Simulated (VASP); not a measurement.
A run of VASP 6.6.1:

INCAR

```
SYSTEM = Ti2Co
PREC = Accurate ; ENCUT = 600
EDIFF = 1E-6 ; ISMEAR = -1
SIGMA = 0.15 ; LREAL = .False.
LASPH = .True. ; NELM = 150
ALGO = Normal ; ISIF = 3
LWAVE = .False. ; LCHARG = .False.
ISPIN = 2 ; MAGMOM = 0 0 0 0 2.5 2.5
LORBIT = 11 ; LMAXMIX = 4
GGA = PS ; IBRION = 2
NSW = 80 ; EDIFFG = -0.005
```

Contents of KPOINTS:

```
Automatic mesh
0
Gamma
  8 8 8
  0 0 0
```

POSCAR

```
Ti2Co
1.0
    0.0000000000      3.3650000000      3.3650000000
    3.3650000000      0.0000000000      3.3650000000
    3.3650000000      3.3650000000      0.0000000000
Ti Co
4 2
Direct
    0.6250000000      0.6250000000      0.6250000000
    0.1250000000      0.6250000000      0.6250000000
    0.6250000000      0.6250000000      0.1250000000
    0.6250000000      0.1250000000      0.6250000000
    0.0000000000      0.0000000000      0.0000000000
    0.2500000000      0.2500000000      0.2500000000
```

Potentials or basis: VASP PAW PBE potentials, release 64 (Ti_sv, Co).

Run with:

```sh
$ cat potpaw_PBE.64/Ti_sv/POTCAR potpaw_PBE.64/Co/POTCAR > POTCAR
$ mpirun -np 1 vasp_std > vasp.out
```

Hardware: 1 thread of Oxide Virtual Turin-like Processor, with other jobs on the host.

**Question.** Estimate the wall time of this run.

**Answer.** Wall time 35 min on 1 thread of Oxide Virtual Turin-like Processor (shared host), peak memory 0.36 GiB. Counts: scf iterations 92, k points 29, ion steps 10.
